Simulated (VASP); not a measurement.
# AlGa7N8 (Cm) in VASP: further runs

The runs below take AlGa7N8 through single point, with PBEsol.

All numbers are computed with VASP 6.6.1; they aren't measurements. Logs are shortened: lines on timing, memory, paths and dates and some standing lists are left out, and cuts for length are marked.

### Step 1. The cell of the first run

The structure is monoclinic, space group Cm (No. 8). Conventional cell: a = 10.328 Å, b = 6.347 Å, c = 7.541 Å, α = 90.00°, β = 133.21°, γ = 90.00°. Within 2.5 Å of Al (site symmetry m) lie 4 N at 1.90 to 1.91 Å. Ga (site symmetry 1) has 4 N at 1.94 to 1.95 Å within 2.6 Å. Ga (site symmetry m) has 4 N at 1.94 to 1.95 Å within 2.6 Å. Within 2.6 Å of Ga (site symmetry 1) lie 4 N at 1.94 to 1.96 Å. Ga (site symmetry m) has 4 N at 1.94 to 1.96 Å within 2.6 Å. Within 2.6 Å of Ga (site symmetry m) lie 4 N at 1.94 to 1.95 Å. Within 2.5 Å of N (site symmetry m) lie 1 Al at 1.91 Å and 3 Ga at 1.95 Å. Within 2.6 Å of N (site symmetry m) lie 4 Ga at 1.94 to 1.95 Å.

### Step 2. Single point, PBEsol

Input file INCAR:

```
PREC     = Accurate       # precision mode
ENCUT    = 600            # plane-wave cutoff, eV
EDIFF    = 1E-6           # SCF threshold, eV
ISMEAR   = 0              # smearing method
SIGMA    = 0.1            # smearing width, eV
LREAL    = F              # projectors in reciprocal space
LASPH    = T              # aspherical terms in the spheres
NELM     = 120            # most SCF steps
ALGO     = Normal         # electronic algorithm
ISIF     = 2              # what is computed and relaxed
LWAVE    = F              # write WAVECAR
LCHARG   = F              # write CHGCAR
GGA      = PS             # functional
NBANDS   = 81             # bands
GGA_COMPAT= F
```

Input file KPOINTS:

```
regular mesh
0
Gamma
  4 4 4
```

Input file POSCAR:

```
AlGa7N8
1.0
    3.1732937764     -0.0003346741      5.1641181991
    3.1732937764      0.0003346741     -5.1641181991
   -3.1732937764      5.4964125012     -0.0003571958
Al Ga N
1 7 8
Direct
    0.1660492809      0.1670084698      0.3330577507
    0.1666327179      0.1667530460      0.8336411912
    0.6666077035      0.6664933613      0.3331010648
    0.6668881452      0.6670084733      0.8336411912
    0.0845304314      0.5841809346      0.1674613511
    0.5832804165      0.0829309196      0.1674613511
    0.0842775553      0.5819916743      0.6662692296
    0.5818036757      0.0836267952      0.6654304709
    0.3503817653      0.9823337446      0.3327155099
    0.8552134662      0.4781394520      0.3333529182
    0.3552749889      0.9774159510      0.8335771184
    0.8561611675      0.4783021295      0.8335771184
    0.2701616665      0.3908730834      0.1700827364
    0.2706582988      0.3896536282      0.6603119270
    0.7792096530      0.8999210700      0.1700827364
    0.7708690673      0.8953672673      0.6662363346
```

Potentials or basis: VASP PAW PBE potentials, release 64 (Al, Ga_d, N).

Run with:

```console
> cat potpaw_PBE.64/Al/POTCAR potpaw_PBE.64/Ga_d/POTCAR potpaw_PBE.64/N/POTCAR > POTCAR
> mpirun -np 1 vasp_std > vasp.out
```

OUTCAR:

```text
PREC = Accurate
   ENCUT = 600
   EDIFF = 1E-6
   ISMEAR = 0
   LREAL = F
   LASPH = T
   NELM = 120
   ISIF = 2
   GGA = PS

 ion  position               nearest neighbor table
   1  0.166  0.167  0.333-  14 1.90  15 1.90  13 1.90   9 1.91
   2  0.167  0.167  0.834-  16 1.94  14 1.95  13 1.95  11 1.95
   3  0.667  0.666  0.333-  16 1.94  10 1.95  13 1.95  15 1.95
   4  0.667  0.667  0.834-  16 1.94  14 1.95  15 1.95  12 1.95
   5  0.085  0.584  0.167-  10 1.94  12 1.94   9 1.95  13 1.96
   6  0.583  0.083  0.167-  10 1.94  11 1.94   9 1.95  15 1.96
[... 8 lines left out ...]
  15  0.779  0.900  0.170-   1 1.90   3 1.95   4 1.95   6 1.96
  16  0.771  0.895  0.666-   3 1.94   2 1.94   4 1.94   8 1.95

  LATTYP: Found a base centered monoclinic cell.
 ALAT       =    10.3282364199
 B/A-ratio  =     0.6144889887
 C/A-ratio  =     0.7301639788
 COS(beta)  =    -0.6846830866

  Lattice vectors:

 A1 = (   3.1732937764,   0.0003346741,  -5.1641181991)
 A2 = (  -3.1732937764,   0.0003346741,  -5.1641181991)
 A3 = (   0.0000000000,   5.4960778271,   5.1637610033)

Analysis of symmetry for initial positions (statically):
=====================================================================
 Subroutine PRICEL returns:
 Original cell was already a primitive cell.

 Routine SETGRP: Setting up the symmetry group for a
 base centered monoclinic supercell.

 Subroutine GETGRP returns: Found  2 space group operations
 (whereof  2 operations were pure point group operations)
 out of a pool of  4 trial point group operations.

The static configuration has the point symmetry C_1h.

Analysis of symmetry for dynamics (positions and initial velocities):
=====================================================================
 Subroutine PRICEL returns:
 Original cell was already a primitive cell.

 Routine SETGRP: Setting up the symmetry group for a
 base centered monoclinic supercell.

 Subroutine GETGRP returns: Found  2 space group operations
 (whereof  2 operations were pure point group operations)
 out of a pool of  4 trial point group operations.

The dynamic configuration has the point symmetry C_1h.

 Subroutine INISYM returns: Found  2 space group operations
 (whereof  2 operations are pure point group operations),
 and found     1 'primitive' translations

----------------------------------------------------------------------------------------

                                     Primitive cell

  volume of cell :     180.1423

  direct lattice vectors                    reciprocal lattice vectors
     3.173293776 -0.000334674  5.164118199     0.157564989  0.090974720  0.096827847
     3.173293776  0.000334674 -5.164118199     0.157564989  0.090962135 -0.096816056
    -3.173293776  5.496412501 -0.000357196     0.000000000  0.181936855  0.000011791

  length of vectors
     6.061180601  6.061180601  6.346679754     0.206103754  0.206092660  0.181936855

  position of ions in fractional coordinates (direct lattice)
     0.166049281  0.167008470  0.333057751
     0.166632718  0.166753046  0.833641191
     0.666607703  0.666493361  0.333101065
     0.666888145  0.667008473  0.833641191
     0.084530431  0.584180935  0.167461351
     0.583280417  0.082930920  0.167461351
[... 8 lines left out ...]
     0.779209653  0.899921070  0.170082736
     0.770869067  0.895367267  0.666236335

  ion indices of the primitive-cell ions
   primitive index   ion index
                 1           1
                 2           2
                 3           3
                 4           4
                 5           5
                 6           6
[... 8 lines left out ...]
                15          15
                16          16

----------------------------------------------------------------------------------------

 KPOINTS: regular mesh

Automatic generation of k-mesh.
 Grid dimensions read from file:
 generate k-points for:    4    4    4

 Generating k-lattice:

  Cartesian coordinates                     Fractional coordinates (reciprocal lattice)
     0.039391247  0.022743680  0.024206962     0.250000000  0.000000000  0.000000000
     0.039391247  0.022740534 -0.024204014     0.000000000  0.250000000  0.000000000
     0.000000000  0.045484214  0.000002948     0.000000000  0.000000000  0.250000000

  Length of vectors
     0.051525939  0.051523165  0.045484214

  Shift w.r.t. Gamma in fractional coordinates (k-lattice)
     0.000000000  0.000000000  0.000000000

 Subroutine IBZKPT returns following result:
 ===========================================

 Found     24 irreducible k-points:

 Following reciprocal coordinates:
            Coordinates               Weight
  0.000000  0.000000  0.000000      1.000000
  0.250000  0.000000  0.000000      4.000000
  0.500000  0.000000  0.000000      2.000000
  0.000000  0.250000  0.000000      4.000000
  0.250000  0.250000  0.000000      4.000000
  0.500000  0.250000  0.000000      4.000000
[... 16 lines left out ...]
 -0.250000  0.250000  0.500000      2.000000
  0.500000  0.500000  0.500000      1.000000
   k-points           NKPTS =     24   k-points in BZ     NKDIM =     24   number of bands    NBANDS=     81
   number of dos      NEDOS =    301   number of ions     NIONS =     16
   total plane-waves  NPLWV = 124416
   dimension x,y,z NGX =    48 NGY =   48 NGZ =   54
   dimension x,y,z NGXF=    96 NGYF=   96 NGZF=  108
   ions per type =               1   7   8
   NGX,Y,Z   is equivalent  to a cutoff of  13.17, 13.17, 14.14 a.u.
   NGXF,Y,Z  is equivalent  to a cutoff of  26.33, 26.33, 28.29 a.u.
 SYSTEM =  unknown system
   PREC   = accura    normal or accurate (medium, high low for compatibility)
   ISTART =      0    job   : 0-new  1-cont  2-samecut
   ICHARG =      2    charge: 1-file 2-atom 10-const
   ISPIN  =      1    spin polarized calculation?
   LNONCOLLINEAR =      F non collinear calculations
   LSORBIT =      F    spin-orbit coupling
   LASPH  =      T    aspherical Exc in radial PAW
   ENCUT  =  600.0 eV  44.10 Ry    6.64 a.u.  12.11 12.11 12.68*2*pi/ulx,y,z
   NELM   =    120;   NELMIN=  2; NELMDL= -5     # of ELM steps
   EDIFF  = 0.1E-05   stopping-criterion for ELM
   LREAL  =      F    real-space projection
   EDIFFG = 0.1E-04   stopping-criterion for IOM
   NSW    =      0    number of steps for IOM
   IBRION =     -1    ionic relax: 0-MD 1-quasi-New 2-CG
   NFREE  =      0    steps in history (QN), initial steepest desc. (CG)
   ISIF   =      2    stress and relaxation
   ISYM   =      2    0-nonsym 1-usesym 2-fastsym
   POTIM  = 0.5000    time-step for ionic-motion
   TEBEG  =    0.0;   TEEND  =   0.0 temperature during run
   PSTRESS=    0.0 pullay stress
   NELECT =     134.0000    total number of electrons
   NUPDOWN=      -1.0000    fix difference up-down
   EMIN   =  10.00;   EMAX   =-10.00  energy-range for DOS
   EFERMI =   0.00;   METHOD = LEGACY
   ISMEAR =     0;   SIGMA  =   0.10  broadening in eV -4-tet -1-fermi 0-gaus
   EFERMI_NEDOS =   21; number of points for ismear=-14 and -15
   IALGO  =     38    algorithm
   IMIX   =      4    mixing-type and parameters
     AMIX     =   0.40;   BMIX     =  1.00
     AMIX_MAG =   1.60;   BMIX_MAG =  1.00
  volume/ion in A,a.u.               =      11.26        75.98
  Fermi-wavevector in a.u.,A,eV,Ry     =   1.483330  2.803088 29.936470  2.200269
  Thomas-Fermi vector in A             =   2.597005
   LORBIT       =      0    0 simple, 1 ext, 2 COOP (PROOUT), +10 PAW based schemes
   GGA     = PS    functional components
   LHFCALC =     F    Hartree Fock is set to
   AEXX    =    0.0000 exact exchange contribution
   IVDW    =     0    specifies the selected vdW correction
   LEPSILON=     F    determine dielectric tensor
   LRPA    =     F    only Hartree local field effects (RPA)
 non-spin polarized calculation
 Gauss-broadening in eV      SIGMA  =   0.10
  energy-cutoff  :      600.00
  volume of cell :      180.14
 maximum number of plane-waves:      6040
   NGX = 25   NGY = 25   NGZ = 25

 number of electron     134.0000037 magnetization

 Free energy of the ion-electron system (eV)
  ---------------------------------------------------
  ext. energy  EPLUGINS =         0.00000000
  ---------------------------------------------------
  free energy    TOTEN  =      -107.57195860 eV

  energy without entropy =     -107.57195860  energy(sigma->0) =     -107.57195860

 E-fermi :   5.7423     XC(G=0): -11.8327

 val. band max:        5.3128014334   @ k =   0.0000   0.0000   0.0000
 cond. band min:       7.4680819914   @ k =   0.0000   0.0000   0.0000
 fundamental gap:      2.1552805580
 Fermi energy:         5.7422856538

 k-point     1 :       0.0000    0.0000    0.0000
  band No.  band energies     occupation
      1     -10.5887      2.00000
      2      -9.6211      2.00000
      3      -9.6087      2.00000
      4      -9.5289      2.00000
      5      -9.4994      2.00000
      6      -9.3147      2.00000
[... 71 lines left out ...]
     78      13.1035      0.00000
     79      13.1971      0.00000

 k-point     2 :       0.2500    0.0000    0.0000
  band No.  band energies     occupation
      1     -10.3851      2.00000
      2      -9.6165      2.00000
      3      -9.5925      2.00000
      4      -9.5802      2.00000
      5      -9.5194      2.00000
      6      -9.3160      2.00000
[... 71 lines left out ...]
     78      13.0530      0.00000
     79      13.4430      0.00000
[... 1720 lines left out ...]
     78      13.1287      0.00000
     79      13.1317      0.00000

 k-point    24 :       0.5000    0.5000    0.5000
  band No.  band energies     occupation
      1      -9.7412      2.00000
      2      -9.7158      2.00000
      3      -9.6702      2.00000
      4      -9.6061      2.00000
      5      -9.5982      2.00000
      6      -9.4281      2.00000
[... 71 lines left out ...]
     78      13.0617      0.00000
     79      13.0702      0.00000
 [bands above 79 left out]

------------------------ aborting loop because EDIFF is reached ----------------------------------------

  FORCE on cell =-STRESS in cart. coord.  units (eV):
  Direction    XX          YY          ZZ          XY          YZ          ZX
  --------------------------------------------------------------------------------------
  -------------------------------------------------------------------------------------
  Total       -0.4250048     -0.4262971     -0.3682050      0.0000000     -0.0001957      0.0000000
  in kB       -3.7799722     -3.7914667     -3.2747981      0.0000000     -0.0017408      0.0000000
  external PRESSURE =      -3.6154123 kB  Pullay stress =       0.0000000 kB

 VOLUME and BASIS-vectors are now :
 -----------------------------------------------------------------------------
  energy-cutoff  :      600.00
  volume of cell :      180.14
      direct lattice vectors                 reciprocal lattice vectors
     3.173293776 -0.000334674  5.164118199     0.157564989  0.090974720  0.096827847
     3.173293776  0.000334674 -5.164118199     0.157564989  0.090962135 -0.096816056
    -3.173293776  5.496412501 -0.000357196     0.000000000  0.181936855  0.000011791

 POSITION                                       TOTAL-FORCE (eV/Angst)
 -----------------------------------------------------------------------------------
      0.00000      1.83062     -0.00507         0.000000     -0.002542      0.001247
     -1.58746      4.58204     -0.00092        -0.003607     -0.000513      0.000529
      3.17329      1.83086      0.00047         0.000000      0.002544      0.004991
      1.58746      4.58204     -0.00092         0.003607     -0.000513      0.000529
      1.59061      0.92060     -2.58031        -0.002865     -0.001065     -0.000705
      1.58268      0.92027      2.58380         0.002865     -0.001065     -0.000705
[... 8 lines left out ...]
      4.78865      0.93489     -0.62343        -0.011072     -0.004643     -0.004691
      3.17329      3.66195     -0.64316         0.000000     -0.001040      0.002505
 -----------------------------------------------------------------------------------
    total drift:                               -0.000002      0.000243     -0.000653

  FREE ENERGIE OF THE ION-ELECTRON SYSTEM (eV)
  ---------------------------------------------------
  free  energy   TOTEN  =      -107.5719586032 eV

  energy  without entropy=     -107.5719586031  energy(sigma->0) =     -107.57195860
```

Run time: 15 min. Hardware: 1 thread of Oxide Virtual Turin-like, shared host; peak memory 0.49 GiB.

What came out:

```yaml
Free_energy: -107.5720 eV
Pressure: -0.4 GPa
Largest_force: 0.013 eV/Å
Band_gap_on_the_k_mesh: 2.16 eV
```

Forces on the atoms (eV/Å):
```
Al   0.000 -0.003  0.001
Ga  -0.004 -0.001  0.001
Ga   0.000  0.003  0.005
Ga   0.004 -0.001  0.001
Ga  -0.003 -0.001 -0.001
Ga   0.003 -0.001 -0.001
Ga   0.000  0.000 -0.001
Ga   0.000  0.002 -0.001
N    0.000  0.001  0.012
N    0.000  0.001 -0.002
N    0.000 -0.001  0.000
N    0.000 -0.001  0.000
N    0.011 -0.005 -0.005
N    0.000  0.012 -0.005
N   -0.011 -0.005 -0.005
N    0.000 -0.001  0.003
```

Levels at points of the mesh, in eV from the valence-band top:
| k point | band 65 | band 66 | band 67 | band 68 | band 69 | band 70 |
| --- | --- | --- | --- | --- | --- | --- |
| (0.00, 0.00, 0.00) | -0.03 | 0.00 | 0.00 | 2.16 | 4.35 | 4.35 |
| (0.50, 0.00, 0.00) | -0.82 | -0.75 | -0.66 | 4.48 | 4.59 | 5.90 |
| (0.00, 0.50, 0.00) | -0.80 | -0.79 | -0.64 | 4.51 | 4.54 | 5.90 |
| (0.50, 0.50, 0.00) | -0.58 | -0.43 | -0.43 | 4.35 | 4.39 | 4.42 |
| (0.00, 0.00, 0.50) | -0.63 | -0.55 | -0.40 | 4.43 | 4.50 | 5.77 |
| (0.50, 0.50, 0.50) | -1.21 | -1.20 | -1.18 | 5.25 | 5.29 | 5.31 |

Caveat: the PAW data sets were made with another functional, which shifts forces and pressure a little.

[end of part 1 of 2]
